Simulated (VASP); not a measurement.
# WS2 in VASP: a series of runs

The runs below take WS2 through single point, with PBEsol+D3(BJ).

Everything below comes from runs of VASP 6.6.1. Logs are shortened: lines on timing, memory, paths and dates and some standing lists are left out, and cuts for length are marked.

### 1 The cell of the first run

The cell holds a slab with vacuum, 3 atoms: a = 3.072 Å, b = 3.072 Å, c = 16.653 Å, α = 90.00°, β = 90.00°, γ = 120.00°.

### 2 Single point, PBEsol+D3(BJ) (atoms displaced along a vibrational mode, the cell strained)

Contents of INCAR:

```
PREC = Accurate ; ENCUT = 520
EDIFF = 1E-6 ; ISMEAR = 0
SIGMA = 0.05 ; LREAL = F
LASPH = T ; NELM = 80
ALGO = Normal ; ISIF = 2
LWAVE = F ; LCHARG = T
GGA = PS ; IVDW = 12
LELF = T ; LVHAR = T
NBANDS = 20
```

Contents of KPOINTS:

```
regular mesh
0
Gamma
  12 12 2
```

Contents of POSCAR:

```
WS2
1.0
    3.0715359137      0.0000000000      0.0000000000
   -1.5357679568      2.6600281299      0.0000000000
    0.0000000000      0.0000000000     16.6534413700
W S
1 2
Direct
    0.3333333333      0.6666666667      0.0000000000
    0.6545016127      0.3333333333      0.9071447969
    0.6788317206      0.3333333333      0.0928552031
```

Potentials or basis: VASP PAW PBE potentials, release 64 (W_sv, S).

Launch:

```bash
$ cat potpaw_PBE.64/W_sv/POTCAR potpaw_PBE.64/S/POTCAR > POTCAR
$ mpirun -np 1 vasp_std > vasp.out
```

OUTCAR:

```text
PREC = Accurate
   ENCUT = 520
   EDIFF = 1E-6
   ISMEAR = 0
   LREAL = F
   LASPH = T
   NELM = 80
   ISIF = 2
   GGA = PS
   IVDW = 12
 IVDW          = 12

 ion  position               nearest neighbor table
   1  0.333  0.667  0.000-   3 2.33   2 2.33   2 2.35   3 2.35   2 2.38   3 2.38
   2  0.655  0.333  0.907-   1 2.33   1 2.35   1 2.38
   3  0.679  0.333  0.093-   1 2.33   1 2.35   1 2.38

  LATTYP: Found a hexagonal cell.
 ALAT       =     3.0715359137
 C/A-ratio  =     5.4218611919

  Lattice vectors:

 A1 = (   3.0715359137,   0.0000000000,   0.0000000000)
 A2 = (  -1.5357679568,   2.6600281299,   0.0000000000)
 A3 = (   0.0000000000,   0.0000000000,  16.6534413700)

Analysis of symmetry for initial positions (statically):
=====================================================================
 Subroutine PRICEL returns:
 Original cell was already a primitive cell.

 Routine SETGRP: Setting up the symmetry group for a
 hexagonal supercell.

 Subroutine GETGRP returns: Found  2 space group operations
 (whereof  2 operations were pure point group operations)
 out of a pool of 24 trial point group operations.

The static configuration has the point symmetry C_2 .

Analysis of symmetry for dynamics (positions and initial velocities):
=====================================================================
 Subroutine PRICEL returns:
 Original cell was already a primitive cell.

 Routine SETGRP: Setting up the symmetry group for a
 hexagonal supercell.

 Subroutine GETGRP returns: Found  2 space group operations
 (whereof  2 operations were pure point group operations)
 out of a pool of 24 trial point group operations.

The dynamic configuration has the point symmetry C_2 .

 Subroutine INISYM returns: Found  2 space group operations
 (whereof  2 operations are pure point group operations),
 and found     1 'primitive' translations

----------------------------------------------------------------------------------------

                                     Primitive cell

  volume of cell :     136.0648

  direct lattice vectors                    reciprocal lattice vectors
     3.071535914  0.000000000  0.000000000     0.325570017  0.187967937  0.000000000
[... 83 lines left out ...]
   LNONCOLLINEAR =      F non collinear calculations
   LSORBIT =      F    spin-orbit coupling
   LASPH  =      T    aspherical Exc in radial PAW
   ENCUT  =  520.0 eV  38.22 Ry    6.18 a.u.   5.71  5.71 30.96*2*pi/ulx,y,z
   NELM   =     80;   NELMIN=  2; NELMDL= -5     # of ELM steps
   EDIFF  = 0.1E-05   stopping-criterion for ELM
   LREAL  =      F    real-space projection
   EDIFFG = 0.1E-04   stopping-criterion for IOM
   NSW    =      0    number of steps for IOM
   IBRION =     -1    ionic relax: 0-MD 1-quasi-New 2-CG
   NFREE  =      0    steps in history (QN), initial steepest desc. (CG)
   ISIF   =      2    stress and relaxation
   ISYM   =      2    0-nonsym 1-usesym 2-fastsym
   POTIM  = 0.5000    time-step for ionic-motion
   TEBEG  =    0.0;   TEEND  =   0.0 temperature during run
   PSTRESS=    0.0 pullay stress
   NELECT =      26.0000    total number of electrons
   NUPDOWN=      -1.0000    fix difference up-down
   EMIN   =  10.00;   EMAX   =-10.00  energy-range for DOS
   EFERMI =   0.00;   METHOD = LEGACY
   ISMEAR =     0;   SIGMA  =   0.05  broadening in eV -4-tet -1-fermi 0-gaus
   EFERMI_NEDOS =   21; number of points for ismear=-14 and -15
   IALGO  =     38    algorithm
   IMIX   =      4    mixing-type and parameters
     AMIX     =   0.40;   BMIX     =  1.00
     AMIX_MAG =   1.60;   BMIX_MAG =  1.00
  volume/ion in A,a.u.               =      45.35       306.07
  Fermi-wavevector in a.u.,A,eV,Ry     =   0.942940  1.781898 12.097425  0.889136
  Thomas-Fermi vector in A             =   2.070599
   LORBIT       =      0    0 simple, 1 ext, 2 COOP (PROOUT), +10 PAW based schemes
   GGA     = PS    functional components
   LHFCALC =     F    Hartree Fock is set to
   AEXX    =    0.0000 exact exchange contribution
   IVDW    =    12    specifies the selected vdW correction
   LEPSILON=     F    determine dielectric tensor
   LRPA    =     F    only Hartree local field effects (RPA)
 non-spin polarized calculation
 Gauss-broadening in eV      SIGMA  =   0.05
  energy-cutoff  :      520.00
  volume of cell :      136.06
 maximum number of plane-waves:      3685
   NGX = 11   NGY = 11   NGZ = 61

 number of electron      25.9999999 magnetization

 Free energy of the ion-electron system (eV)
  ---------------------------------------------------
  ext. energy  EPLUGINS =         0.00000000
  ---------------------------------------------------
  free energy    TOTEN  =       -25.11902472 eV

  energy without entropy =      -25.11902472  energy(sigma->0) =      -25.11902472

 E-fermi :  -0.5206     XC(G=0):  -4.7636

 val. band max:       -0.8441682170   @ k =   0.3333   0.3333   0.0000
 cond. band min:       1.2283035409   @ k =  -0.3333   0.1667   0.0000
 fundamental gap:      2.0724717579
 Fermi energy:        -0.5205603830

 k-point     1 :       0.0000    0.0000    0.0000
  band No.  band energies     occupation
      1     -74.5790      2.00000
      2     -38.9519      2.00000
      3     -38.6673      2.00000
      4     -38.6669      2.00000
      5     -16.1367      2.00000
      6     -14.2726      2.00000
[... 541 lines left out ...]
     19       6.8827      0.00000
     20       6.9955      0.00000

 [... further k-points ...]

------------------------ aborting loop because EDIFF is reached ----------------------------------------

 Edisp (eV)   -0.78899

 E8    (eV) :    -0.5301

  FORCE on cell =-STRESS in cart. coord.  units (eV):
  Direction    XX          YY          ZZ          XY          YZ          ZX
  --------------------------------------------------------------------------------------
  -------------------------------------------------------------------------------------
  Total       3.02983     3.02866     3.25549     0.00000     0.00000    -1.39258
  in kB      35.67653    35.66280    38.33369     0.00000     0.00000   -16.39783
  external pressure =       36.56 kB  Pullay stress =        0.00 kB

 VOLUME and BASIS-vectors are now :
 -----------------------------------------------------------------------------
  energy-cutoff  :      520.00
  volume of cell :      136.06
      direct lattice vectors                 reciprocal lattice vectors
     3.071535914  0.000000000  0.000000000     0.325570017  0.187967937  0.000000000
    -1.535767957  2.660028130  0.000000000     0.000000000  0.375935874  0.000000000
     0.000000000  0.000000000 16.653441370     0.000000000  0.000000000  0.060047649

 POSITION                                       TOTAL-FORCE (eV/Angst)
 -----------------------------------------------------------------------------------
     -0.00000      1.77335      0.00000         0.000000      0.028864      0.000000
      1.49840      0.88668     15.10708         0.450285     -0.014432     -1.067296
      1.57313      0.88668      1.54636        -0.450285     -0.014432      1.067296
 -----------------------------------------------------------------------------------
    total drift:                                0.000000     -0.000013     -0.000000

  FREE ENERGIE OF THE ION-ELECTRON SYSTEM (eV)
  ---------------------------------------------------
  free  energy   TOTEN  =       -25.9080168802 eV

  energy  without entropy=      -25.9080168802  energy(sigma->0) =      -25.90801688
```

OSZICAR:

```text
N       E                     dE             d eps       ncg     rms          rms(c)
DAV:   1     0.180462580305E+03    0.18046E+03   -0.14119E+04  4128   0.110E+03
DAV:   2    -0.131626862866E+02   -0.19363E+03   -0.18835E+03  4452   0.266E+02
DAV:   3    -0.260865575198E+02   -0.12924E+02   -0.12827E+02  4604   0.668E+01
[... 13 lines left out ...]
DAV:  17    -0.251189713378E+02   -0.39518E-04   -0.17923E-06  3484   0.575E-03    0.527E-03
DAV:  18    -0.251190148843E+02   -0.43547E-04   -0.34971E-06  3656   0.657E-03    0.509E-03
DAV:  19    -0.251190215426E+02   -0.66582E-05   -0.38518E-07  3656   0.246E-03    0.274E-03
DAV:  20    -0.251190240030E+02   -0.24605E-05   -0.12095E-07  3148   0.106E-03    0.859E-04
DAV:  21    -0.251190247187E+02   -0.71569E-06   -0.22640E-08  2744   0.585E-04
   1 F= -.25908017E+02 E0= -.25908017E+02  d E =-.251598E-21
```

Wall time 3 min (1 thread of AMD EPYC 9R45 (Zen 5), shared host); peak memory 0.36 GiB.

Results:

```
Free energy                : -25.9080 eV
Largest force              : 1.158 eV/Å
Band gap on the k mesh     : 2.07 eV (least direct gap 2.18 eV)
Dispersion energy per atom : -0.263 eV
```

Forces on the atoms (eV/Å):
```
W    0.000  0.029  0.000
S    0.450 -0.014 -1.067
S   -0.450 -0.014  1.067
```

Levels at points of the mesh, in eV from the valence-band top:
| k point | band 11 | band 12 | band 13 | band 14 | band 15 | band 16 |
| --- | --- | --- | --- | --- | --- | --- |
| (0.00, 0.00, 0.00) | -1.56 | -1.55 | -0.25 | 3.19 | 3.20 | 3.49 |
| (0.50, 0.00, 0.00) | -2.30 | -1.09 | -1.00 | 3.35 | 3.69 | 4.23 |
| (0.00, 0.50, 0.00) | -2.29 | -1.09 | -1.00 | 3.35 | 3.69 | 4.24 |
| (0.00, 0.00, 0.50) | -1.56 | -1.55 | -0.25 | 3.19 | 3.20 | 3.49 |
| (0.50, 0.00, 0.50) | -2.30 | -1.09 | -1.00 | 3.35 | 3.69 | 4.23 |
| (0.00, 0.50, 0.50) | -2.29 | -1.09 | -1.00 | 3.35 | 3.69 | 4.24 |

Caveat: the cell differs from its parent crystal (atoms displaced along a vibrational mode, the cell strained); there is no dipole correction, which matters where the two faces differ; the PAW data sets were made with another functional, which shifts forces and pressure a little; spin-orbit coupling is left out, which moves the levels of the heavy elements.

### 3 Single point, PBEsol+D3(BJ) (atoms displaced along a vibrational mode, the cell strained)

Contents of INCAR:

```
ALGO = Normal
EDIFF = 1E-7
ENCUT = 520
GGA = PS
ISIF = 2
ISMEAR = 0
IVDW = 12
LASPH = True
LCHARG = False
LREAL = False
LWAVE = False
NBANDS = 20
NELM = 100
PREC = Accurate
SIGMA = 0.05
```

Contents of KPOINTS:

```
k-points
0
Gamma
  12 12 2
```

Contents of POSCAR:

```
WS2
1.0
    3.0715359137      0.0000000000      0.0000000000
   -1.5357679568      2.6600281299      0.0000000000
    0.0000000000      0.0000000000     16.6534413700
W S
1 2
Direct
    0.3333333333      0.6666666667      0.0000000000
    0.6605841397      0.3333333333      0.9071447969
    0.6727491936      0.3333333333      0.0928552031
```

Potentials or basis: VASP PAW PBE potentials, release 64 (W_sv, S).

Launch:

```bash
$ cat potpaw_PBE.64/W_sv/POTCAR potpaw_PBE.64/S/POTCAR > POTCAR
$ mpirun -np 1 vasp_std > vasp.out
```

It took 3 min on 1 thread of AMD EPYC 9R45 (Zen 5), shared host; peak memory 0.37 GiB.

Results (log left out):

```
Free energy                : -25.9206 eV
Largest force              : 1.075 eV/Å
Band gap on the k mesh     : 2.08 eV (least direct gap 2.18 eV)
Dispersion energy per atom : -0.263 eV
```

Forces in eV/Å, atoms in the order of the input:
```
W    0.000  0.007  0.000
S    0.225 -0.004 -1.051
S   -0.225 -0.004  1.051
```

Levels at points of the mesh, in eV from the valence-band top:
```csv
k point,band 10,band 11,band 12,band 13,band 14,band 15,band 16,band 17
"(0.00, 0.00, 0.00)",-2.33,-1.55,-1.55,-0.25,3.22,3.22,3.47,3.47
"(0.50, 0.00, 0.00)",-3.58,-2.29,-1.09,-1.00,3.35,3.70,4.24,5.23
"(0.00, 0.50, 0.00)",-3.58,-2.29,-1.09,-1.00,3.35,3.70,4.24,5.22
"(0.00, 0.00, 0.50)",-2.33,-1.55,-1.55,-0.25,3.22,3.22,3.47,3.47
"(0.50, 0.00, 0.50)",-3.58,-2.29,-1.09,-1.00,3.35,3.70,4.24,5.23
"(0.00, 0.50, 0.50)",-3.58,-2.29,-1.09,-1.00,3.35,3.70,4.24,5.22
```

Caveat: the cell differs from its parent crystal (atoms displaced along a vibrational mode, the cell strained); there is no dipole correction, which matters where the two faces differ; the PAW data sets were made with another functional, which shifts forces and pressure a little; spin-orbit coupling is left out, which moves the levels of the heavy elements.
